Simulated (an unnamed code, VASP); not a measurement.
One calculation of YbTi3, two programs

```
Yb Ti
1.0
     0.00000    3.47211    3.47211
     3.47211    0.00000    3.47211
     3.47211    3.47211    0.00000
Yb Ti
1 3
Cartesian
  0.0000 0.0000 0.0000
  3.4721 3.4721 3.4721
  5.2082 5.2082 5.2082
  1.7361 1.7361 1.7361
```

Change from the starting cell: species swapped into the SmMg3 type (Fm-3m, No. 225).

Alike in both runs: task relaxation of cell and atoms; functional PBE; k mesh 4 × 4 × 4; occupations gaussian, width 0.1 eV; no spin polarisation.

|  | VASP | unnamed code |
| --- | --- | --- |
| version | VASP 6.6.1 | unnamed code |
| potentials or method | VASP PAW PBE potentials, release 64 (Yb, Ti_sv) | scalar-relativistic, plane waves, PAW |
| plane-wave cutoff (eV) | 690 | 420 |
| valence electrons in the cell | 60 | 60 |

VASP gave:

| Property | Result |
| --- | --- |
| gap on the k mesh at the Fermi level, each at its own relaxed structure (eV) | none |
| relaxed volume (Å³/atom) | 19.62 |
| relaxed length of the cell vector where the two differ most in proportion (Å) | 4.806 |

Q: Estimate the unnamed code's values.

A: gap on the k mesh at the Fermi level, each at its own relaxed structure (eV): none; relaxed volume (Å³/atom): 19.70; relaxed length of the cell vector where the two differ most in proportion (Å): 4.813.

A gap of «none» marks a metal or a gap that the smearing closes.

The k mesh is coarse, so the values compare programs but aren't converged. Spin-orbit coupling is off throughout.

Time and hardware:

|  | VASP | unnamed code |
| --- | --- | --- |
| wall time | not given | 10 s |
| run on | 4 cores (one MPI rank each) | 1 thread |
| processor | Intel Xeon Platinum 8375C (Ice Lake) | Arm Neoverse V1 |
| launch command | `mpirun -np 4 vasp_std > vasp.out` | `dft run input.yaml --threads 1 --pin off --max-ram 2560MiB --backend cpu --events-out ev --progress --plain --runs-dir out` |

Each run was timed once on a host shared with other jobs, which can slow it. The unnamed code's time covers its whole relaxation, of 4 steps. The unnamed code was a development build. These times show the scale of the cost.
